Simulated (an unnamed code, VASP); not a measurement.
# Two plane-wave programs on Si2C

The input INCAR:

```
SYSTEM = Si2C
PREC = Accurate ; ENCUT = 600
EDIFF = 1E-7 ; ISMEAR = 0
SIGMA = 0.1 ; LREAL = .False.
LASPH = .True. ; NELM = 60
ALGO = Normal ; ISIF = 3
LWAVE = .False. ; LCHARG = .False.
GGA = PE ; IBRION = 2
NSW = 90 ; EDIFFG = -0.04
```

KPOINTS

```
Automatic mesh
0
Gamma
  6 6 4
  0 0 0
```

The input POSCAR:

```
Si2C
1.0
    2.6065567100      0.0000000000      0.0000000000
   -1.3032783600      2.2573443300      0.0000000000
    0.0000000000      0.0000000000      7.3431248300
Si C
2 1
Direct
    0.0000000000      0.0000000000      0.3333333300
    0.0000000000      0.0000000000      0.6666666700
    0.0000000000      0.0000000000      0.0000000000
```

Input for the unnamed code:

```yaml
crystal:
  lattice:
    - [2.60655671, 0.0, 0.0]
    - [-1.30327836, 2.25734433, 0.0]
    - [0.0, 0.0, 7.34312483]
  atoms:
    - { symbol: Si, position: [0.0, 0.0, 0.33333333] }
    - { symbol: Si, position: [0.0, 0.0, 0.66666667] }
    - { symbol: C, position: [0.0, 0.0, 0.0] }
basis:
  ecutwfc: 420
kpoints:
  mp_grid: { grid: [6, 6, 4] }
hamiltonian:
  xc: pbe
scf:
  occupations: { method: gaussian, width: 0.1 }
  lower_state_search: "off"
output:
  forces: true
  stress: true
  eigenvalues: true
relax:
  adjacent_minimum: "off"
  f_tol: 0.04
  max_steps: 70
  cell: { stress_tol: 0.4 }
```

Alike in both runs: task relaxation of cell and atoms; functional PBE; k mesh 6 × 6 × 4; occupations gaussian, width 0.1 eV; no spin polarisation.

|  | VASP | unnamed code |
| --- | --- | --- |
| version | VASP 6.6.1 | unnamed code |
| potentials or method | VASP PAW PBE potentials, release 64 (Si, C), cutoff 600 eV | scalar-relativistic, plane waves, PAW |
| valence electrons in the cell | 12 | 12 |

The unnamed code gave:

```
gap on the k mesh at the Fermi level, each at its own relaxed structure (eV) : none
relaxed volume (Å³/atom)                                                     : 12.22
relaxed cell length with the largest relative difference (Å)                 : 6.293
```

**Question.** What did VASP give for the same quantities?

**Answer.** gap on the k mesh at the Fermi level, each at its own relaxed structure (eV): none; relaxed volume (Å³/atom): 12.24; relaxed cell length with the largest relative difference (Å): 6.297.

A gap of «none» marks a metal or a gap that the smearing closes.

The k mesh is coarse, so the values compare programs but aren't converged. Noted on VASP's run: the volume moved by over 15 %.

Time and hardware:

|  | unnamed code | VASP |
| --- | --- | --- |
| wall time | 8.4 s | not given |
| run on | 1 thread | 1 core |
| processor | Arm Neoverse V1 | Intel Xeon 8259CL |
| launch command | `dft run input.yaml --threads 1 --pin off --max-ram 2560MiB --backend cpu --events-out ev --progress --plain --runs-dir out` | `mpirun -np 1 vasp_std > vasp.out` |

Each run was timed once on a host shared with other jobs, which can slow it. The unnamed code's time covers its whole relaxation, of 8 steps. The unnamed code was a development build. These times show the scale of the cost.
